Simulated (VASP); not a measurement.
A run of VASP 6.6.1 is set up as follows.

The input INCAR:

```
PREC = Accurate
ENCUT = 500
EDIFF = 1E-8
ISMEAR = 0
SIGMA = 0.01
LREAL = F
LASPH = T
NELM = 120
ALGO = Normal
ISIF = 3
LWAVE = F
LCHARG = F
GGA = PS
IBRION = 6
NFREE = 2
POTIM = 0.015
NSW = 1
GGA_COMPAT = F
```

The input KPOINTS:

```
Automatic mesh
0
Gamma
  6 6 6
```

The input POSCAR:

```
TlCl
1.0
    3.6967809909      0.0000000000      0.0000000000
    0.0000000000      3.6967809909      0.0000000000
    0.0000000000      0.0000000000      3.6967809909
Tl Cl
1 1
Direct
    0.0000000000      0.0000000000      0.0000000000
    0.5000000000      0.5000000000      0.5000000000
```

Potentials or basis: VASP PAW PBE potentials, release 64 (Tl_d, Cl).

Command:

```sh
$ cat potpaw_PBE.64/Tl_d/POTCAR potpaw_PBE.64/Cl/POTCAR > POTCAR
$ mpirun -np 1 vasp_std > vasp.out
```

**Question.** Estimate the elastic constants C11, C12, C44.

**Answer.** 58, 31, 16 GPa.

**Question.** Predict the Voigt bulk modulus.

**Answer.** 40 GPa.

**Question.** Predict the highest phonon frequency at Γ, LO-TO splitting left out.

**Answer.** 75 cm⁻¹.

Elastic tensor in Voigt notation (GPa, in the Cartesian axes of the cell as first typed):
```
58 31 31  0  0  0
31 58 31  0  0  0
31 31 58  0  0  0
 0  0  0 16  0  0
 0  0  0  0 16  0
 0  0  0  0  0 16
```

On the elastic constants: the cell is under a pressure of 2.0 GPa, the mean of the first three numbers on OUTCAR's first "in kB" line. By the convention of its IBRION = 6 tables, VASP leaves the pressure out of the nine constants of the upper-left block (C11, C12, …, C33). The slopes of stress against strain, which give the moduli and decide stability, include it. So 2.0 GPa was added to those nine, and the others, such as C44, are unchanged. That makes C11 58 GPa in place of 56, and the Voigt bulk modulus 40 GPa in place of 38.

Caveat: the cell is under stress, which shifts elastic constants; the PAW data sets were made with another functional, which shifts forces and pressure a little.

Cost: a run of the PBEsol elastic-constant calculation behind this (2 atoms in its input) took 2.6 min of wall time on one MPI rank of Intel Xeon 6975P-C (Granite Rapids). The host was shared with other jobs.
